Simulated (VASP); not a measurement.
Here is a VASP 6.6.1 calculation.

Contents of INCAR:

```
PREC = Accurate
ENCUT = 520
EDIFF = 1E-6
ISMEAR = 0
SIGMA = 0.01
LREAL = Auto
LASPH = T
NELM = 100
ALGO = Normal
ISIF = 2
LWAVE = F
LCHARG = T
GGA = PE
LVHAR = T
NBANDS = 242
KPAR = 2
```

Contents of KPOINTS:

```
Automatic mesh
0
Gamma
  2 2 2
  0.5 0.5 0.5
```

POSCAR

```
In7Ga16N25
1.0
    0.0000000000      5.7803992567      5.3980599936
    0.0000000000     -5.7803992567      5.3980599936
   10.0209661831      0.0000000000      0.0000000000
N In Ga
25 7 16
Direct
    0.6379132108      0.4586907353      0.5000000000
    0.2554217116      0.1010708193      0.1785012850
    0.7535573114      0.6026318867      0.1806387368
    0.0086054635      0.3480582575      0.6781213561
    0.5031844193      0.8517106698      0.6834504982
    0.2554217116      0.1010708193      0.8214987150
    0.7535573114      0.6026318867      0.8193612632
    0.0086054635      0.3480582575      0.3218786439
    0.5031844193      0.8517106698      0.3165495018
    0.3503820219      0.5061071584      0.8199374772
    0.8541947839      0.0060554454      0.8216801010
    0.0984590678      0.7566966082      0.3174021900
    0.6053682002      0.2453578755      0.3079974009
    0.3503820219      0.5061071584      0.1800625228
    0.8541947839      0.0060554454      0.1783198990
    0.0984590678      0.7566966082      0.6825978100
    0.6053682002      0.2453578755      0.6920025991
    0.2922444503      0.0948169427      0.5000000000
    0.7511493569      0.5587095153      0.5000000000
    0.0410164484      0.3512412637      0.0000000000
    0.5439197630      0.8506738496      0.0000000000
    0.3363078251      0.5578975630      0.5000000000
    0.8506925859      0.0380354683      0.5000000000
    0.1009909099      0.7900560742      0.0000000000
    0.5999522784      0.3003551700      0.0000000000
    0.0826102135      0.9047258213      0.5000000000
    0.3334229748      0.6563135772      0.0000000000
    0.8263833620      0.1594238741      0.0000000000
    0.1757464801      0.3361529045      0.5000000000
    0.6349763290      0.8600213243      0.5000000000
    0.9046000708      0.5815360276      0.0000000000
    0.4120515220      0.0850536431      0.0000000000
    0.5748983910      0.4108433560      0.1752706385
    0.0767352181      0.9162853782      0.1674813998
    0.3281531418      0.6617186349      0.6688163379
    0.8239007136      0.1648429150      0.6708668418
    0.5748983910      0.4108433560      0.8247293615
    0.0767352181      0.9162853782      0.8325186002
    0.3281531418      0.6617186349      0.3311836621
    0.8239007136      0.1648429150      0.3291331582
    0.1661406580      0.3250352482      0.8316368499
    0.6656638460      0.8314045777      0.8299296686
    0.9330367985      0.5703011316      0.3032436288
    0.4163113629      0.0860301605      0.3282872439
    0.1661406580      0.3250352482      0.1683631501
    0.6656638460      0.8314045777      0.1700703314
    0.9330367985      0.5703011316      0.6967563712
    0.4163113629      0.0860301605      0.6717127561
```

Potentials or basis: VASP PAW PBE potentials, release 64 (N, In_d, Ga_d).

Launch:

```sh
$ cat potpaw_PBE.64/N/POTCAR potpaw_PBE.64/In_d/POTCAR potpaw_PBE.64/Ga_d/POTCAR > POTCAR
$ mpirun -np 2 vasp_std > vasp.out
```

Problem. Estimate the pressure.

Solution. 1.5 GPa.

Problem. Estimate the largest force.

Solution. 0.876 eV/Å.

Problem. Predict the band gap on the k mesh.

Solution. 1.35 eV.

Stress tensor (GPa, compression positive):
```
 2.11  0.00  0.00
 0.00  1.79 -0.04
 0.00 -0.04  0.74
```

Caveat: the standard files for N, O and F lose accuracy on very short bonds; spin-orbit coupling is left out, which moves the levels of the heavy elements.

The PBE single point behind this (48 atoms in its input) took 11 min of wall time on 2 MPI ranks of AMD EPYC 7R43 (Zen 3). The host was shared with other jobs.
